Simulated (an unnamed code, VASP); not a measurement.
## H2Pt9Se18S in VASP and in the unnamed code

```
Pt Se S H
1.0
    11.25000    0.00000    0.00000
    -5.62500    9.74279    0.00000
     0.00000    0.00000   13.90000
Pt Se S H
9 18 1 2
Direct
  0.00550 0.00246 0.16797
  0.00550 0.33584 0.16796
  0.00516 0.66898 0.16607
  0.33863 0.00232 0.16815
  0.33875 0.33576 0.16832
  0.33862 0.66909 0.16791
  0.67215 0.00248 0.16846
  0.67224 0.33594 0.16775
  0.67225 0.66905 0.16770
  0.22764 0.11339 0.25869
  0.11678 0.22479 0.07744
  0.22770 0.44716 0.25864
  0.11711 0.55801 0.07706
  0.22578 0.77918 0.25812
  0.11723 0.89194 0.07715
  0.56134 0.11447 0.25828
  0.44982 0.22499 0.07728
  0.56137 0.44707 0.25850
  0.44984 0.55752 0.07723
  0.56135 0.77960 0.25808
  0.44984 0.89142 0.07755
  0.89450 0.11366 0.25878
  0.78327 0.22434 0.07753
  0.89468 0.44775 0.25799
  0.78098 0.55684 0.07624
  0.89465 0.77970 0.25800
  0.78329 0.89174 0.07751
  0.42720 0.87912 0.47966
  0.48605 0.82199 0.42483
  0.48938 0.99567 0.42557
```

Alike in both runs: functional PBEsol; k mesh 1 × 1 × 1; occupations fermi-dirac, width 0.05 eV; no spin polarisation.

The unnamed code relaxed the structure, and its values are those at the end. VASP's run is a single point on that final structure, the one shown.

|  | VASP | unnamed code |
| --- | --- | --- |
| version | VASP 6.6.1 | unnamed code |
| potentials or method | VASP PAW PBE potentials, release 64 (Pt, Se, S, H), cutoff 400 eV | scalar-relativistic, plane waves, PAW |
| valence electrons in the cell | 206 | 458 |

|  | VASP | unnamed code | unnamed code less VASP |
| --- | --- | --- | --- |
| rms of the force components (eV/Å) | 0.018 | 0.014 | -0.0040 |

VASP's potentials were made for PBE, not for PBEsol. VASP's potentials hold 206 valence electrons a cell and the unnamed code's 458, so a difference there can come from the potentials and not from the codes.

Neither program's run includes spin-orbit coupling.

How long it took:

- unnamed code: 45 s of wall time on 4 threads of an Intel Xeon Platinum 8488C (Sapphire Rapids), started by `dft run input.yaml --threads 4 --pin off --max-ram 10240MiB --backend cpu --events-out ev --progress --plain --runs-dir out`.

Each time is that of a single run on a host shared with other jobs, which can slow it. The unnamed code's time covers its whole relaxation, of 10 steps. The unnamed code was a development build.
